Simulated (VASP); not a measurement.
**Si2W: single point with PBE**

Crystal: Si2W.

```
Si W
1.0
     3.75231    0.00000    0.00000
    -1.87615    3.24959    0.00000
     0.00000    0.00000    4.07789
Si W
2 1
Direct
  0.33333 0.66667 0.00000
  0.66667 0.33333 0.00000
  0.00000 0.00000 0.00000
```

The cell was generated, and may not be a known phase.

| Item | Value |
| --- | --- |
| Program | VASP 6.6.1 |
| Task | single point |
| Functional | PBE |
| Potentials or basis | VASP PAW PBE potentials, release 64 (Si, W_sv) |
| Cutoff | 500 eV |
| k mesh | 6 × 6 × 4 |
| Occupations | gaussian, width 0.1 eV |
| Spin | no spin polarisation |

The pressure is 82.0 GPa and the band gap on the k mesh is zero (bands 11 and 12 overlap by 2.27 eV).

Stress tensor (GPa, compression positive):
```
129.07   0.00   0.00
  0.00 129.07   0.00
  0.00   0.00 -12.24
```

Levels at points of the mesh, in eV from the Fermi level:
```csv
k point,band 7,band 8,band 9,band 10,band 11,band 12,band 13,band 14,band 15,band 16
"(0.00, 0.00, 0.00)",-7.04,-2.67,-2.06,0.32,0.32,1.02,4.05,4.05,7.18,7.48
"(0.50, 0.00, 0.00)",-3.80,-3.55,-3.31,-2.29,-0.64,-0.61,1.11,4.51,6.19,7.45
"(0.00, 0.00, 0.50)",-6.98,-4.99,-0.06,-0.06,1.18,1.50,4.43,4.43,5.94,6.62
"(0.50, 0.00, 0.50)",-4.97,-3.45,-3.13,-2.27,-1.15,-1.09,1.97,5.52,5.86,8.15
```

It took 17 s on 1 thread of Intel Xeon 8481C, on a shared host, peak memory 0.16 GiB.

Caveat: the k points lie up to 0.39 Å⁻¹ apart, too coarse for converged energies and pressures of a metal; spin-orbit coupling is left out, which moves the levels of the heavy elements.
